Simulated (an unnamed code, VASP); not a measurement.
## One calculation of Mg2NCl, two programs

INCAR

```
  PREC = Accurate
  ENCUT = 520
  EDIFF = 1E-6
  ISMEAR = 0
  SIGMA = 0.05
  LREAL = F
  LASPH = T
  NELM = 100
  ALGO = Normal
  ISIF = 2
  LWAVE = F
  LCHARG = F
  GGA = PE
  NBANDS = 16
```

Contents of KPOINTS:

```
regular mesh
0
Gamma
  9 9 9
```

The input POSCAR:

```
Mg2NCl
1.0
    1.6606666161      0.9587863178      6.0029770000
   -1.6606666161      0.9587863178      6.0029770000
    0.0000000000     -1.9175726357      6.0029770000
Mg N Cl
2 1 1
Direct
    0.2228150000      0.2228150000      0.2228150000
    0.7771850000      0.7771850000      0.7771850000
    0.5000000000      0.5000000000      0.5000000000
    0.0562408503     -0.0161239667     -0.0161239667
```

Input for the unnamed code:

```yaml
crystal:
  lattice:
    - [1.6606666161, 0.9587863178, 6.002977]
    - [-1.6606666161, 0.9587863178, 6.002977]
    - [0.0, -1.9175726357, 6.002977]
  atoms:
    - { symbol: Mg, position: [0.222815, 0.222815, 0.222815] }
    - { symbol: Mg, position: [0.777185, 0.777185, 0.777185] }
    - { symbol: "N", position: [0.5, 0.5, 0.5] }
    - { symbol: Cl, position: [0.0562408503, -0.0161239667, -0.0161239667] }
basis:
  ecutwfc: 420
kpoints:
  mp_grid: { grid: [9, 9, 9] }
hamiltonian:
  xc: pbe
scf:
  occupations: { method: gaussian, width: 0.05 }
output:
  forces: true
  stress: true
  eigenvalues: true
```

Change from the starting cell: all Cl atoms moved -0.200 Å, as atom 4 towards its neighbour atom 1 (Mg) at 2.764 Å.

Alike in both runs: task single point; functional PBE; k mesh 9 × 9 × 9; occupations gaussian, width 0.05 eV; no spin polarisation.

|  | VASP | unnamed code |
| --- | --- | --- |
| version | VASP 6.6.1 | unnamed code |
| potentials or method | VASP PAW PBE potentials, release 64 (Mg, N, Cl), cutoff 520 eV | scalar-relativistic, plane waves, PAW |
| valence electrons in the cell | 16 | 32 |

|  | VASP | unnamed code | unnamed code less VASP |
| --- | --- | --- | --- |
| gap on the k mesh at the Fermi level (eV) | 2.17 | 2.21 | +0.042 |
| least direct gap on the mesh (eV) | 2.17 | 2.21 | +0.042 |
| pressure (GPa) | 0.1 | 0.4 | +0.34 |
| traceless stress, the component that is largest in VASP (GPa) | 0.43 | 0.43 | +0.001 |
| rms of the force components (eV/Å) | 0.205 | 0.202 | -0.0024 |

Atom by atom the forces differ by 0.020 eV/Å (rms over components). With one functional, cell and mesh, what is left measures potentials, basis and numerics. VASP's potentials hold 16 valence electrons a cell and the unnamed code's 32, so a difference there can come from the potentials and not from the codes.
